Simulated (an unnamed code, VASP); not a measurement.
**One calculation of C41O, two programs**

```
C O
1.0
     7.29465    0.00000    0.00000
    -3.33177    7.86203    0.00000
     0.00000    0.00000   23.58096
C O
41 1
Direct
  0.25009 0.16670 0.16963
  0.25009 0.66670 0.16963
  0.75009 0.16670 0.16963
  0.75009 0.66670 0.16963
  0.24991 0.33330 0.16963
  0.24991 0.83330 0.16963
  0.74991 0.33330 0.16963
  0.74991 0.83330 0.16963
  0.25009 0.41670 0.22189
  0.25009 0.91670 0.22189
  0.75009 0.41670 0.22189
  0.75009 0.91670 0.22189
  0.24991 0.08330 0.22189
  0.24991 0.58330 0.22189
  0.74991 0.08330 0.22189
  0.74991 0.58330 0.22189
  0.25001 0.16766 0.27414
  0.25001 0.66766 0.27414
  0.75001 0.16766 0.27414
  0.75001 0.66766 0.27414
  0.24999 0.33234 0.27414
  0.24999 0.83234 0.27414
  0.74999 0.33234 0.27414
  0.74999 0.83234 0.27414
  0.25006 0.41832 0.32662
  0.25006 0.91832 0.32662
  0.75006 0.41832 0.32662
  0.75006 0.91832 0.32662
  0.24994 0.08168 0.32662
  0.24994 0.58168 0.32662
  0.74994 0.08168 0.32662
  0.74994 0.58168 0.32662
  0.24988 0.17722 0.37450
  0.24988 0.67722 0.37450
  0.74988 0.17722 0.37450
  0.74988 0.67722 0.37450
  0.25012 0.32278 0.37450
  0.25012 0.82278 0.37450
  0.75012 0.32278 0.37450
  0.75012 0.82278 0.37450
  0.49988 0.42722 0.53776
  0.49988 0.42722 0.48899
```

Alike in both runs: task single point; functional PBE; dispersion D3(BJ); k mesh 4 × 4 × 1; occupations gaussian, width 0.05 eV; no spin polarisation.

|  | VASP | unnamed code |
| --- | --- | --- |
| version | VASP 6.6.1 | unnamed code |
| potentials or method | VASP PAW PBE potentials, release 64 (C, O) | scalar-relativistic, plane waves, PAW |
| plane-wave cutoff (eV) | 520 | 420 |
| valence electrons in the cell | 170 | 170 |

VASP gave:

```
gap on the k mesh at the Fermi level (eV) : 0.01
least direct gap on the mesh (eV)         : 0.03
rms of the force components (eV/Å)        : 1.717
```

Question: Which values does the unnamed code return?

Answer: gap on the k mesh at the Fermi level (eV): 0.01; least direct gap on the mesh (eV): 0.03; rms of the force components (eV/Å): 1.731.

The unnamed code's warnings: xc potential rough in thin density.

Noted on VASP's run: the standard files for N, O and F lose accuracy on very short bonds.

How long it took:

|  | VASP | unnamed code |
| --- | --- | --- |
| wall time | not given | 128 s |
| run on | 1 MPI rank | 4 threads |
| processor | AMD EPYC 7R13 (Zen 3) | Arm Neoverse N1 |
| GPUs | 1 NVIDIA H100 GPU | none |
| launch command | `mpirun -np 1 vasp_std > vasp.out` | `dft run input.yaml --threads 4 --pin off --max-ram 12288MiB --backend cpu --events-out ev --progress --plain --runs-dir out` |

Each time is that of a single run on a host shared with other jobs, which can slow it. A run may also have computed things that aren't shown. The unnamed code was a development build.
